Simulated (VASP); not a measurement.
# AlGa3N4 (R3m) in VASP: a series of runs

Runs on AlGa3N4. Level: LDA. Tasks: single point.

Program: VASP 6.6.1. These are calculated values, not measurements. Logs are shortened: lines on timing, memory, paths and dates and some standing lists are left out, and cuts for length are marked.

### 1 The cell of the first run

It takes space group R3m (No. 160, trigonal). The conventional cell has a = 6.041 Å, b = 6.041 Å, c = 8.204 Å, α = 90.00°, β = 90.00°, γ = 120.00°. Within 2.4 Å of Al (site symmetry 3m) lie 4 N at 1.84 to 2.01 Å. Within 2.5 Å of Ga (site symmetry m) lie 4 N at 1.88 to 2.06 Å. N (site symmetry m) has 1 Al at 1.84 Å and 3 Ga at 1.88 to 2.06 Å within 2.4 Å. Within 2.5 Å of N (site symmetry 3m) lie 3 Ga at 1.89 Å and 1 Al at 2.01 Å.

### 2 Single point, LDA

Input file INCAR:

```
SYSTEM = AlGa3N4
ALGO     = Normal         ! electronic algorithm
EDIFF    = 1E-6           ! SCF threshold, eV
ENCUT    = 1330           ! plane-wave cutoff, eV
GGA_COMPAT= .FALSE.      
ISIF     = 2              ! what is computed and relaxed
ISMEAR   = 0              ! smearing method
LASPH    = .TRUE.         ! aspherical terms in the spheres
LCHARG   = .FALSE.        ! write CHGCAR
LREAL    = .FALSE.        ! projectors in reciprocal space
LWAVE    = .FALSE.        ! write WAVECAR
NBANDS   = 41             ! bands
NELM     = 120            ! most SCF steps
PREC     = Accurate       ! precision mode
SIGMA    = 0.05           ! smearing width, eV
```

Input file KPOINTS:

```
k-points
0
G
  6 6 6
  0 0 0
```

Input file POSCAR:

```
AlGa3N4
1.0
    4.4267521656      0.1549363258      0.1549363258
    0.1549363258      4.4267521656      0.1549363258
    0.1549363258      0.1549363258      4.4267521656
Al Ga N
1 3 4
Direct
    0.0000000000      0.0000000000      0.0000000000
    0.5000000000      0.5000000000      0.0000000000
    0.5000000000      0.0000000000      0.5000000000
    0.0000000000      0.5000000000      0.5000000000
    0.7548078379      0.7548078379      0.2451921621
    0.7548078379      0.2451921621      0.7548078379
    0.2451921621      0.7548078379      0.7548078379
    0.2451921621      0.2451921621      0.2451921621
```

Potentials or basis: VASP PAW LDA potentials, release 64 (Al, Ga_d, N_h).

Launch:

```console
> cat potpaw_LDA.64/Al/POTCAR potpaw_LDA.64/Ga_d/POTCAR potpaw_LDA.64/N_h/POTCAR > POTCAR
> mpirun -np 1 vasp_std > vasp.out
```

OUTCAR:

```text
SYSTEM = AlGa3N4
   EDIFF = 1E-6
   ENCUT = 1330
   ISIF = 2
   ISMEAR = 0
   LASPH = .TRUE.
   LREAL = .FALSE.
   NELM = 120
   PREC = Accurate

 ion  position               nearest neighbor table
   1  0.000  0.000  0.000-   5 1.84   6 1.84   7 1.84   8 2.01   3 3.02   4 3.02   2 3.02   4 3.02
                             2 3.02   3 3.02
   2  0.500  0.500  0.000-   6 1.88   7 1.88   8 1.89   5 2.06   1 3.02   1 3.02
   3  0.500  0.000  0.500-   5 1.88   7 1.88   8 1.89   6 2.06   1 3.02   1 3.02
   4  0.000  0.500  0.500-   5 1.88   6 1.88   8 1.89   7 2.06   1 3.02   1 3.02
   5  0.755  0.755  0.245-   1 1.84   3 1.88   4 1.88   2 2.06
   6  0.755  0.245  0.755-   1 1.84   2 1.88   4 1.88   3 2.06
   7  0.245  0.755  0.755-   1 1.84   2 1.88   3 1.88   4 2.06
   8  0.245  0.245  0.245-   2 1.89   3 1.89   4 1.89   1 2.01

  LATTYP: Found a trigonal (rhomboedric) cell.
 ALAT       =     4.4321716196
 COS(alpha) =     0.0710509252

  Lattice vectors:

 A1 = (   4.4267521656,   0.1549363258,   0.1549363258)
 A2 = (   0.1549363258,   4.4267521656,   0.1549363258)
 A3 = (   0.1549363258,   0.1549363258,   4.4267521656)

Analysis of symmetry for initial positions (statically):
=====================================================================
 Subroutine PRICEL returns:
 Original cell was already a primitive cell.

 Routine SETGRP: Setting up the symmetry group for a
 trigonal (rhombohedral) supercell.

 Subroutine GETGRP returns: Found  6 space group operations
 (whereof  6 operations were pure point group operations)
 out of a pool of 12 trial point group operations.

The static configuration has the point symmetry C_3v.

Analysis of symmetry for dynamics (positions and initial velocities):
=====================================================================
 Subroutine PRICEL returns:
 Original cell was already a primitive cell.

 Routine SETGRP: Setting up the symmetry group for a
 trigonal (rhombohedral) supercell.

 Subroutine GETGRP returns: Found  6 space group operations
 (whereof  6 operations were pure point group operations)
 out of a pool of 12 trial point group operations.

The dynamic configuration has the point symmetry C_3v.

 Subroutine INISYM returns: Found  6 space group operations
 (whereof  6 operations are pure point group operations),
 and found     1 'primitive' translations

----------------------------------------------------------------------------------------

                                     Primitive cell

  volume of cell :      86.4359

[... 104 lines left out ...]
   IBRION =     -1    ionic relax: 0-MD 1-quasi-New 2-CG
   NFREE  =      0    steps in history (QN), initial steepest desc. (CG)
   ISIF   =      2    stress and relaxation
   ISYM   =      2    0-nonsym 1-usesym 2-fastsym
   POTIM  = 0.5000    time-step for ionic-motion
   TEBEG  =    0.0;   TEEND  =   0.0 temperature during run
   PSTRESS=    0.0 pullay stress
   NELECT =      62.0000    total number of electrons
   NUPDOWN=      -1.0000    fix difference up-down
   EMIN   =  10.00;   EMAX   =-10.00  energy-range for DOS
   EFERMI =   0.00;   METHOD = LEGACY
   ISMEAR =     0;   SIGMA  =   0.05  broadening in eV -4-tet -1-fermi 0-gaus
   EFERMI_NEDOS =   21; number of points for ismear=-14 and -15
   IALGO  =     38    algorithm
   IMIX   =      4    mixing-type and parameters
     AMIX     =   0.40;   BMIX     =  1.00
     AMIX_MAG =   1.60;   BMIX_MAG =  1.00
  volume/ion in A,a.u.               =      10.80        72.91
  Fermi-wavevector in a.u.,A,eV,Ry     =   1.465460  2.769318 29.219516  2.147574
  Thomas-Fermi vector in A             =   2.581314
   LORBIT       =      0    0 simple, 1 ext, 2 COOP (PROOUT), +10 PAW based schemes
   GGA     = CA    functional components
   LHFCALC =     F    Hartree Fock is set to
   AEXX    =    0.0000 exact exchange contribution
   IVDW    =     0    specifies the selected vdW correction
   LEPSILON=     F    determine dielectric tensor
   LRPA    =     F    only Hartree local field effects (RPA)
 non-spin polarized calculation
 Gauss-broadening in eV      SIGMA  =   0.05
  energy-cutoff  :     1330.00
  volume of cell :       86.44
 maximum number of plane-waves:      9538
 NGX is ok and might be reduce to    54

 number of electron      62.0000007 magnetization

 Free energy of the ion-electron system (eV)
  ---------------------------------------------------
  ext. energy  EPLUGINS =         0.00000000
  ---------------------------------------------------
  free energy    TOTEN  =       -57.42430795 eV

  energy without entropy =      -57.42430795  energy(sigma->0) =      -57.42430795

 E-fermi :   6.2939     XC(G=0): -12.1105

 val. band max:        6.0337090034   @ k =   0.0000   0.0000   0.0000
 cond. band min:       8.1115437066   @ k =   0.0000   0.0000   0.0000
 fundamental gap:      2.0778347032
 Fermi energy:         6.2938541812

 k-point     1 :       0.0000    0.0000    0.0000
  band No.  band energies     occupation
      1     -10.0148      2.00000
      2      -8.8118      2.00000
      3      -8.6674      2.00000
      4      -8.6674      2.00000
      5      -7.4736      2.00000
      6      -7.4446      2.00000
[... 1045 lines left out ...]
     40      16.0006      0.00000
     41      16.2552      0.00000

 [... further k-points ...]
[... 5 lines left out ...]
  --------------------------------------------------------------------------------------
  -------------------------------------------------------------------------------------
  Total        2.5163281      2.5163281      2.5163281     -7.3787711     -7.3787711     -7.3787711
  in kB       46.6427151     46.6427151     46.6427151   -136.7730679   -136.7730679   -136.7730679
  external PRESSURE =      46.6427151 kB  Pullay stress =       0.0000000 kB

 VOLUME and BASIS-vectors are now :
 -----------------------------------------------------------------------------
  energy-cutoff  :     1330.00
  volume of cell :       86.44
      direct lattice vectors                 reciprocal lattice vectors
     4.426752166  0.154936326  0.154936326     0.226435257 -0.007657231 -0.007657231
     0.154936326  4.426752166  0.154936326    -0.007657231  0.226435257 -0.007657231
     0.154936326  0.154936326  4.426752166    -0.007657231 -0.007657231  0.226435257

 POSITION                                       TOTAL-FORCE (eV/Angst)
 -----------------------------------------------------------------------------------
      0.00000      0.00000      0.00000         0.421055      0.421055      0.421055
      2.29084      2.29084      0.15494         0.425637      0.425637      0.414782
      2.29084      0.15494      2.29084         0.425637      0.414782      0.425637
      0.15494      2.29084      2.29084         0.414782      0.425637      0.425637
      3.49628      3.49628      1.31930        -0.390768     -0.390768     -0.395843
      3.49628      1.31930      3.49628        -0.390768     -0.395843     -0.390768
      1.31930      3.49628      3.49628        -0.395843     -0.390768     -0.390768
      1.16138      1.16138      1.16138        -0.509733     -0.509733     -0.509733
 -----------------------------------------------------------------------------------
    total drift:                               -0.000014     -0.000014     -0.000014

  FREE ENERGIE OF THE ION-ELECTRON SYSTEM (eV)
  ---------------------------------------------------
  free  energy   TOTEN  =       -57.4243079512 eV

  energy  without entropy=      -57.4243079512  energy(sigma->0) =      -57.42430795
```

OSZICAR:

```text
N       E                     dE             d eps       ncg     rms          rms(c)
DAV:   1     0.930396578362E+03    0.93040E+03   -0.48927E+04  3025   0.463E+03
DAV:   2     0.154982530495E+03   -0.77541E+03   -0.72577E+03  2640   0.103E+03
DAV:   3    -0.404692600475E+02   -0.19545E+03   -0.18368E+03  3091   0.301E+02
DAV:   4    -0.653361521708E+02   -0.24867E+02   -0.24383E+02  3477   0.942E+01
DAV:   5    -0.665706216476E+02   -0.12345E+01   -0.12296E+01  3512   0.205E+01    0.160E+01
DAV:   6    -0.573557240040E+02    0.92149E+01   -0.25386E+01  5062   0.619E+01    0.427E+00
DAV:   7    -0.575467498412E+02   -0.19103E+00   -0.45841E+00  3109   0.113E+01    0.296E+00
DAV:   8    -0.574563171664E+02    0.90433E-01   -0.54820E-01  4258   0.737E+00    0.102E+00
DAV:   9    -0.574233178857E+02    0.32999E-01   -0.14174E-01  4424   0.500E+00    0.178E-01
DAV:  10    -0.574244678069E+02   -0.11499E-02   -0.23294E-02  3432   0.793E-01    0.134E-01
DAV:  11    -0.574243567392E+02    0.11107E-03   -0.11800E-03  3720   0.263E-01    0.620E-02
DAV:  12    -0.574243067412E+02    0.49998E-04   -0.23099E-04  4032   0.936E-02    0.173E-02
DAV:  13    -0.574243082890E+02   -0.15478E-05   -0.42678E-05  3848   0.404E-02    0.746E-03
DAV:  14    -0.574243079512E+02    0.33781E-06   -0.50510E-06  2904   0.150E-02
   1 F= -.57424308E+02 E0= -.57424308E+02  d E =-.457653E-15
```

Run time: 11 min. Hardware: 1 thread of AMD EPYC 7R43 (Zen 3), shared host; peak memory 0.52 GiB.

What came out:

```yaml
Free_energy: -57.4243 eV
Pressure: 4.7 GPa
Largest_force: 0.883 eV/Å
Band_gap_on_the_k_mesh: 2.08 eV
```

Forces on the atoms (eV/Å):
```
Al   0.421  0.421  0.421
Ga   0.426  0.426  0.415
Ga   0.426  0.415  0.426
Ga   0.415  0.426  0.426
N   -0.391 -0.391 -0.396
N   -0.391 -0.396 -0.391
N   -0.396 -0.391 -0.391
N   -0.510 -0.510 -0.510
```

Stress tensor (GPa, compression positive):
```
  4.66 -13.68 -13.68
-13.68   4.66 -13.68
-13.68 -13.68   4.66
```

Caveat: the cell stands under pressure.

### 3 Single point, LDA

This run uses another cell than the first one, of 9.86 Å³/atom.

Input file INCAR:

```
PREC = Accurate
ENCUT = 600
EDIFF = 1E-6
ISMEAR = 0
SIGMA = 0.05
LREAL = F
LASPH = T
NELM = 120
ALGO = Normal
ISIF = 2
LWAVE = F
LCHARG = T
GGA = CA
LELF = T
LVHAR = T
NBANDS = 41
GGA_COMPAT = F
```

Input file KPOINTS:

```
Automatic mesh
0
Gamma
  6 6 6
```

POSCAR: that of step 2 with these lines changed.

```diff
@@ -2,5 +2,5 @@
 1.0
-    4.4267521656      0.1549363258      0.1549363258
-    0.1549363258      4.4267521656      0.1549363258
-    0.1549363258      0.1549363258      4.4267521656
+    4.2939496006     -0.1549363258     -0.1549363258
+   -0.1549363258      4.2939496006     -0.1549363258
+   -0.1549363258     -0.1549363258      4.2939496006
 Al Ga N
```

Potentials or basis: VASP PAW LDA potentials, release 64 (Al, Ga_d, N).

Launch:

```console
> cat potpaw_LDA.64/Al/POTCAR potpaw_LDA.64/Ga_d/POTCAR potpaw_LDA.64/N/POTCAR > POTCAR
> mpirun -np 1 vasp_std > vasp.out
```

It took 1.7 min on 1 thread of Intel Xeon 8481C, shared host; peak memory 0.24 GiB.

Results (log left out):

* Free energy: -56.3666 eV
* Pressure: 30.0 GPa
* Largest force: 2.844 eV/Å
* Band gap on the k mesh: 2.70 eV

Forces in eV/Å, atoms in the order of the input:
```
Al  -1.590 -1.590 -1.590
Ga  -1.679 -1.679 -1.562
Ga  -1.679 -1.562 -1.679
Ga  -1.562 -1.679 -1.679
N    1.694  1.694  1.479
N    1.694  1.479  1.694
N    1.479  1.694  1.694
N    1.642  1.642  1.642
```

Stress tensor (GPa, compression positive):
```
29.96 23.40 23.40
23.40 29.96 23.40
23.40 23.40 29.96
```

Levels at points of the mesh, in eV from the valence-band top:
```
           k point  band 28  band 29  band 30  band 31  band 32  band 33  band 34  band 35
(0.00, 0.00, 0.00)    -2.49    -0.41    -0.41     0.00     2.70     2.99     2.99     2.99
(0.50, 0.00, 0.00)    -2.38    -2.02    -1.58    -1.21     4.89     4.96     5.93     5.97
(0.50, 0.50, 0.00)    -1.54    -1.49    -1.08    -0.81     6.61     6.86     7.26     7.36
(0.50, 0.50, 0.50)    -1.12    -0.86    -0.79    -0.79     4.77     5.77     5.77     6.88
```

Caveat: the cell stands under pressure; forces of over 1 eV/Å act on the atoms, so gaps and moduli don't describe the material at rest.
